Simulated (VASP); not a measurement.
# SnTe (Fm-3m) in VASP: notebook

The runs below take SnTe through electric field gradients, with LDA, PBEsol.

Program: VASP 6.6.1. These are calculated values, not measurements. Logs are shortened: lines on timing, memory, paths and dates and some standing lists are left out, and cuts for length are marked.

### 1 The cell of the first run

The structure is cubic, space group Fm-3m (No. 225). Conventional cell: a = 6.302 Å, b = 6.302 Å, c = 6.302 Å, α = 90.00°, β = 90.00°, γ = 90.00°. Sn (site symmetry m-3m) has 6 Te at 3.15 Å within 4.1 Å. Te (site symmetry m-3m) has 6 Sn at 3.15 Å within 4.1 Å.

### 2 Electric field gradients, LDA

Contents of INCAR:

```
SYSTEM = SnTe
PREC     = Accurate       ! precision mode
ENCUT    = 400            ! plane-wave cutoff, eV
EDIFF    = 1E-8           ! SCF threshold, eV
ISMEAR   = -1             ! smearing method
SIGMA    = 0.02           ! smearing width, eV
LREAL    = .False.        ! projectors in reciprocal space
LASPH    = .True.         ! aspherical terms in the spheres
NELM     = 120            ! most SCF steps
ALGO     = Normal         ! electronic algorithm
ISIF     = 2              ! what is computed and relaxed
LWAVE    = .False.        ! write WAVECAR
LCHARG   = .False.        ! write CHGCAR
LEFG     = .True.       
NBANDS   = 17             ! bands
GGA_COMPAT= .False.
```

Contents of KPOINTS:

```
regular mesh
0
Gamma
  8 8 8
  0 0 0
```

Contents of POSCAR:

```
SnTe
1.0
    0.0000000000      3.1508500000      3.1508500000
    3.1508500000      0.0000000000      3.1508500000
    3.1508500000      3.1508500000      0.0000000000
Sn Te
1 1
Direct
    0.0000000000      0.0000000000      0.0000000000
    0.5000000000      0.5000000000      0.5000000000
```

Potentials or basis: VASP PAW LDA potentials, release 64 (Sn_d, Te).

The run is started by

```sh
cat potpaw_LDA.64/Sn_d/POTCAR potpaw_LDA.64/Te/POTCAR > POTCAR
mpirun -np 1 vasp_std > vasp.out
```

OUTCAR:

```text
SYSTEM = SnTe
   PREC = Accurate
   ENCUT = 400
   EDIFF = 1E-8
   ISMEAR = -1
   LREAL = .False.
   LASPH = .True.
   NELM = 120
   ISIF = 2

 ion  position               nearest neighbor table
   1  0.000  0.000  0.000-   2 3.15   2 3.15   2 3.15   2 3.15   2 3.15   2 3.15
   2  0.500  0.500  0.500-   1 3.15   1 3.15   1 3.15   1 3.15   1 3.15   1 3.15

  LATTYP: Found a face centered cubic cell.
 ALAT       =     6.3017000000

  Lattice vectors:

 A1 = (   0.0000000000,   3.1508500000,   3.1508500000)
 A2 = (   3.1508500000,   0.0000000000,   3.1508500000)
 A3 = (   3.1508500000,   3.1508500000,   0.0000000000)

Analysis of symmetry for initial positions (statically):
=====================================================================
 Subroutine PRICEL returns:
 Original cell was already a primitive cell.

 Routine SETGRP: Setting up the symmetry group for a
 face centered cubic supercell.

 Subroutine GETGRP returns: Found 48 space group operations
 (whereof 48 operations were pure point group operations)
 out of a pool of 48 trial point group operations.

The static configuration has the point symmetry O_h .

Analysis of symmetry for dynamics (positions and initial velocities):
=====================================================================
 Subroutine PRICEL returns:
 Original cell was already a primitive cell.

 Routine SETGRP: Setting up the symmetry group for a
 face centered cubic supercell.

 Subroutine GETGRP returns: Found 48 space group operations
 (whereof 48 operations were pure point group operations)
 out of a pool of 48 trial point group operations.

The dynamic configuration has the point symmetry O_h .

 Subroutine INISYM returns: Found 48 space group operations
 (whereof 48 operations are pure point group operations),
 and found     1 'primitive' translations

----------------------------------------------------------------------------------------

                                     Primitive cell

  volume of cell :      62.5624

  direct lattice vectors                    reciprocal lattice vectors
     0.000000000  3.150850000  3.150850000    -0.158687338  0.158687338  0.158687338
     3.150850000  0.000000000  3.150850000     0.158687338 -0.158687338  0.158687338
[... 115 lines left out ...]
   LRPA    =     F    only Hartree local field effects (RPA)
 non-spin polarized calculation
  energy-cutoff  :      400.00
  volume of cell :       62.56
 maximum number of plane-waves:      1158
 NGX is ok and might be reduce to    30

 number of electron      19.9999997 magnetization

 Free energy of the ion-electron system (eV)
  ---------------------------------------------------
  ext. energy  EPLUGINS =         0.00000000
  ---------------------------------------------------
  free energy    TOTEN  =        -8.82276206 eV

  energy without entropy =       -8.82264035  energy(sigma->0) =       -8.82270120

 E-fermi :   6.7428     XC(G=0):  -9.7401

 val. band max:        6.6833431336   @ k =   0.5000   0.0000   0.0000
 cond. band min:       6.8022115280   @ k =   0.5000   0.0000   0.0000
 fundamental gap:      0.1188683945
 Fermi energy:         6.7427773961

 k-point     1 :       0.0000    0.0000    0.0000
  band No.  band energies     occupation
      1     -15.0602      2.00000
      2     -15.0602      2.00000
      3     -15.0510      2.00000
      4     -15.0510      2.00000
      5     -15.0510      2.00000
      6      -6.0819      2.00000
[... 457 lines left out ...]
      4     -15.0459      2.00000
      5     -15.0426      2.00000
      6      -4.6181      2.00000
[... 9 lines left out ...]
     16      16.1078      0.00000
     17      16.2121      0.00000

 [... further k-points ...]
[... 5 lines left out ...]
  --------------------------------------------------------------------------------------
  -------------------------------------------------------------------------------------
  Total       -0.5658434     -0.5658434     -0.5658434     -0.0000000     -0.0000000     -0.0000000
  in kB      -14.4908433    -14.4908433    -14.4908433     -0.0000000     -0.0000000     -0.0000000
  external PRESSURE =     -14.4908433 kB  Pullay stress =       0.0000000 kB

 VOLUME and BASIS-vectors are now :
 -----------------------------------------------------------------------------
  energy-cutoff  :      400.00
  volume of cell :       62.56
      direct lattice vectors                 reciprocal lattice vectors
     0.000000000  3.150850000  3.150850000    -0.158687338  0.158687338  0.158687338
     3.150850000  0.000000000  3.150850000     0.158687338 -0.158687338  0.158687338
     3.150850000  3.150850000  0.000000000     0.158687338  0.158687338 -0.158687338

 POSITION                                       TOTAL-FORCE (eV/Angst)
 -----------------------------------------------------------------------------------
      0.00000      0.00000      0.00000        -0.000000     -0.000000      0.000000
      3.15085      3.15085      3.15085         0.000000      0.000000     -0.000000
 -----------------------------------------------------------------------------------
    total drift:                               -0.000000      0.000000      0.000000

  FREE ENERGIE OF THE ION-ELECTRON SYSTEM (eV)
  ---------------------------------------------------
  free  energy   TOTEN  =        -8.8227620578 eV

  energy  without entropy=       -8.8226403481  energy(sigma->0) =       -8.82270120

 Electric field gradients (V/A^2)
---------------------------------------------------------------------
 ion       V_xx      V_yy      V_zz      V_xy      V_xz      V_yz
---------------------------------------------------------------------
   1      -0.000     0.000     0.000     0.003     0.003     0.003
   2      -0.000     0.000     0.000     0.000     0.000     0.000
---------------------------------------------------------------------

 Electric field gradients after diagonalization (V/A^2)
 (convention: |V_zz| > |V_xx| > |V_yy|)
----------------------------------------------------------------------
 ion       V_xx      V_yy      V_zz     asymmetry (V_yy - V_xx)/ V_zz
----------------------------------------------------------------------
   1      -0.003    -0.003     0.006       0.000
   2      -0.000    -0.000     0.000       0.000
----------------------------------------------------------------------

           NMR quadrupolar parameters

 Cq : quadrupolar parameter    Cq=e*Q*V_zz/h
 eta: asymmetry parameters     (V_yy - V_xx)/ V_zz
 Q  : nuclear electric quadrupole moment in mb (millibarn)
----------------------------------------------------------------------
 ion       Cq(MHz)       eta       Q (mb)
----------------------------------------------------------------------
   1       0.000       0.000       1.000
   2       0.000       0.000       1.000
----------------------------------------------------------------------
```

Wall time 26 s (1 thread of Intel Xeon (Emerald Rapids), shared host); peak memory 0.16 GiB.

Results:

* Free energy: -8.8228 eV
* Pressure: -1.4 GPa
* Band gap on the k mesh: 0.12 eV
* Largest electric field gradient by atom: under 0.05 V/Å² on every atom

Caveat: semilocal functionals underestimate gaps, and a narrow one can read as zero; spin-orbit coupling is left out, which moves the levels of the heavy elements.

### 3 Electric field gradients, PBEsol

Contents of INCAR:

```
  ALGO = Normal
  EDIFF = 1E-8
  ENCUT = 400
  GGA = PS
  GGA_COMPAT = F
  ISIF = 2
  ISMEAR = -1
  LASPH = T
  LCHARG = F
  LEFG = T
  LREAL = F
  LWAVE = F
  NBANDS = 17
  NELM = 120
  PREC = Accurate
  SIGMA = 0.02
```

Contents of KPOINTS:

```
k-points
0
Gamma
  3 3 3
```

POSCAR is that of step 2.

Potentials or basis: VASP PAW PBE potentials, release 64 (Sn_d, Te).

The run is started by

```sh
cat potpaw_PBE.64/Sn_d/POTCAR potpaw_PBE.64/Te/POTCAR > POTCAR
mpirun -np 1 vasp_std > vasp.out
```

OUTCAR:

```text
EDIFF = 1E-8
   ENCUT = 400
   GGA = PS
   ISIF = 2
   ISMEAR = -1
   LASPH = T
   LREAL = F
   NELM = 120
   PREC = Accurate

 ion  position               nearest neighbor table
   1  0.000  0.000  0.000-   2 3.15   2 3.15   2 3.15   2 3.15   2 3.15   2 3.15
   2  0.500  0.500  0.500-   1 3.15   1 3.15   1 3.15   1 3.15   1 3.15   1 3.15

  LATTYP: Found a face centered cubic cell.
 ALAT       =     6.3017000000

  Lattice vectors:

 A1 = (   0.0000000000,   3.1508500000,   3.1508500000)
 A2 = (   3.1508500000,   0.0000000000,   3.1508500000)
 A3 = (   3.1508500000,   3.1508500000,   0.0000000000)

Analysis of symmetry for initial positions (statically):
=====================================================================
 Subroutine PRICEL returns:
 Original cell was already a primitive cell.

 Routine SETGRP: Setting up the symmetry group for a
 face centered cubic supercell.

 Subroutine GETGRP returns: Found 48 space group operations
 (whereof 48 operations were pure point group operations)
 out of a pool of 48 trial point group operations.

The static configuration has the point symmetry O_h .

Analysis of symmetry for dynamics (positions and initial velocities):
=====================================================================
 Subroutine PRICEL returns:
 Original cell was already a primitive cell.

 Routine SETGRP: Setting up the symmetry group for a
 face centered cubic supercell.

 Subroutine GETGRP returns: Found 48 space group operations
 (whereof 48 operations were pure point group operations)
 out of a pool of 48 trial point group operations.

The dynamic configuration has the point symmetry O_h .

[... 134 lines left out ...]
      1     -15.0138      2.00000
      2     -15.0138      2.00000
      3     -15.0056      2.00000
      4     -15.0056      2.00000
      5     -15.0056      2.00000
      6      -6.0298      2.00000
[... 57 lines left out ...]
      4     -14.9991      2.00000
      5     -14.9972      2.00000
      6      -4.4604      2.00000
[... 9 lines left out ...]
     16      14.4134      0.00000
     17      16.7299      0.00000

------------------------ aborting loop because EDIFF is reached ----------------------------------------

  FORCE on cell =-STRESS in cart. coord.  units (eV):
  Direction    XX          YY          ZZ          XY          YZ          ZX
  --------------------------------------------------------------------------------------
  -------------------------------------------------------------------------------------
  Total       -0.1424814     -0.1424814     -0.1424814      0.0000000      0.0000000     -0.0000000
  in kB       -3.6488463     -3.6488463     -3.6488463      0.0000000      0.0000000     -0.0000000
  external PRESSURE =      -3.6488463 kB  Pullay stress =       0.0000000 kB

 VOLUME and BASIS-vectors are now :
 -----------------------------------------------------------------------------
  energy-cutoff  :      400.00
  volume of cell :       62.56
      direct lattice vectors                 reciprocal lattice vectors
     0.000000000  3.150850000  3.150850000    -0.158687338  0.158687338  0.158687338
     3.150850000  0.000000000  3.150850000     0.158687338 -0.158687338  0.158687338
     3.150850000  3.150850000  0.000000000     0.158687338  0.158687338 -0.158687338

 POSITION                                       TOTAL-FORCE (eV/Angst)
 -----------------------------------------------------------------------------------
      0.00000      0.00000      0.00000         0.000000     -0.000000     -0.000000
      3.15085      3.15085      3.15085        -0.000000      0.000000      0.000000
 -----------------------------------------------------------------------------------
    total drift:                               -0.000000      0.000000      0.000000

  FREE ENERGIE OF THE ION-ELECTRON SYSTEM (eV)
  ---------------------------------------------------
  free  energy   TOTEN  =        -8.4352524572 eV

  energy  without entropy=       -8.4352524572  energy(sigma->0) =       -8.43525246

 Electric field gradients (V/A^2)
---------------------------------------------------------------------
 ion       V_xx      V_yy      V_zz      V_xy      V_xz      V_yz
---------------------------------------------------------------------
   1       0.000    -0.000    -0.000     0.003     0.003     0.003
   2      -0.000     0.000     0.000     0.000     0.000     0.000
---------------------------------------------------------------------

 Electric field gradients after diagonalization (V/A^2)
 (convention: |V_zz| > |V_xx| > |V_yy|)
----------------------------------------------------------------------
 ion       V_xx      V_yy      V_zz     asymmetry (V_yy - V_xx)/ V_zz
----------------------------------------------------------------------
   1      -0.003    -0.003     0.006       0.000
   2      -0.000    -0.000     0.000       0.000
----------------------------------------------------------------------

           NMR quadrupolar parameters

 Cq : quadrupolar parameter    Cq=e*Q*V_zz/h
 eta: asymmetry parameters     (V_yy - V_xx)/ V_zz
 Q  : nuclear electric quadrupole moment in mb (millibarn)
----------------------------------------------------------------------
 ion       Cq(MHz)       eta       Q (mb)
----------------------------------------------------------------------
   1       0.000       0.000       1.000
   2       0.000       0.000       1.000
----------------------------------------------------------------------
```

OSZICAR:

```text
N       E                     dE             d eps       ncg     rms          rms(c)
DAV:   1     0.106007327107E+03    0.10601E+03   -0.82980E+03   136   0.119E+03
DAV:   2    -0.721898278284E-01   -0.10608E+03   -0.10400E+03   160   0.279E+02
DAV:   3    -0.825937194086E+01   -0.81872E+01   -0.81672E+01   163   0.764E+01
DAV:   4    -0.848252607671E+01   -0.22315E+00   -0.22308E+00   150   0.136E+01
DAV:   5    -0.849203917737E+01   -0.95131E-02   -0.95126E-02   182   0.259E+00    0.714E+00
DAV:   6    -0.843783483404E+01    0.54204E-01   -0.12007E-01   182   0.274E+00    0.450E+00
DAV:   7    -0.843669243335E+01    0.11424E-02   -0.54368E-02   182   0.148E+00    0.561E-01
DAV:   8    -0.843518114603E+01    0.15113E-02   -0.10366E-02   166   0.850E-01    0.198E-01
DAV:   9    -0.843527857941E+01   -0.97433E-04   -0.72120E-04   158   0.225E-01    0.725E-02
DAV:  10    -0.843525276642E+01    0.25813E-04   -0.90767E-05   182   0.886E-02    0.347E-02
DAV:  11    -0.843525248777E+01    0.27865E-06   -0.20349E-05   140   0.374E-02    0.257E-02
DAV:  12    -0.843525246658E+01    0.21195E-07   -0.19091E-06   158   0.147E-02    0.101E-03
DAV:  13    -0.843525239904E+01    0.67537E-07   -0.17583E-07   158   0.396E-03    0.363E-03
DAV:  14    -0.843525243231E+01   -0.33269E-07   -0.93499E-09   100   0.817E-04    0.969E-04
DAV:  15    -0.843525246317E+01   -0.30861E-07   -0.23555E-09    80   0.561E-04    0.599E-04
DAV:  16    -0.843525245722E+01    0.59522E-08   -0.57535E-10    98   0.214E-04
   1 F= -.84352525E+01 E0= -.84352525E+01  d E =-.601835E-11
```

stdout:

```text
POSCAR found type information on POSCAR SnTe
 POSCAR found :  2 types and       2 ions
 scaLAPACK will be used
 -----------------------------------------------------------------------------
|                                                                             |
|                                                                             |
|     You enforced a specific xc type in the INCAR file but a different       |
|     I HOPE YOU KNOW WHAT YOU ARE DOING!                                     |
|                                                                             |
 -----------------------------------------------------------------------------

 LDA part: xc-table for (Slater+PW92), standard interpolation
 POSCAR, INCAR and KPOINTS ok, starting setup
 FFT: planning ... GRIDC
 FFT: planning ... GRID_SOFT
 FFT: planning ... GRID
 WAVECAR not read
 entering main loop
ion   1

ion   2
```

It took 10 s on 1 thread of Intel Xeon (Emerald Rapids), shared host; peak memory 0.16 GiB.

What came out:

- Free energy: -8.4353 eV
- Pressure: -0.4 GPa
- Largest electric field gradient by atom: under 0.05 V/Å² on every atom

Levels at points of the mesh, in eV from the Fermi level:
```
           k point  band 6  band 7  band 8  band 9  band 10  band 11  band 12  band 13  band 14  band 15
(0.00, 0.00, 0.00)  -12.69   -4.58   -2.00   -2.00    -2.00     3.47     3.47     3.47     4.85     4.85
```

Caveat: the k points lie up to 0.58 Å⁻¹ apart; this odd mesh misses L, so gap, dielectric constants and Born charges aren't listed; the PAW data sets were made with another functional, which shifts forces and pressure a little; spin-orbit coupling is left out, which moves the levels of the heavy elements.
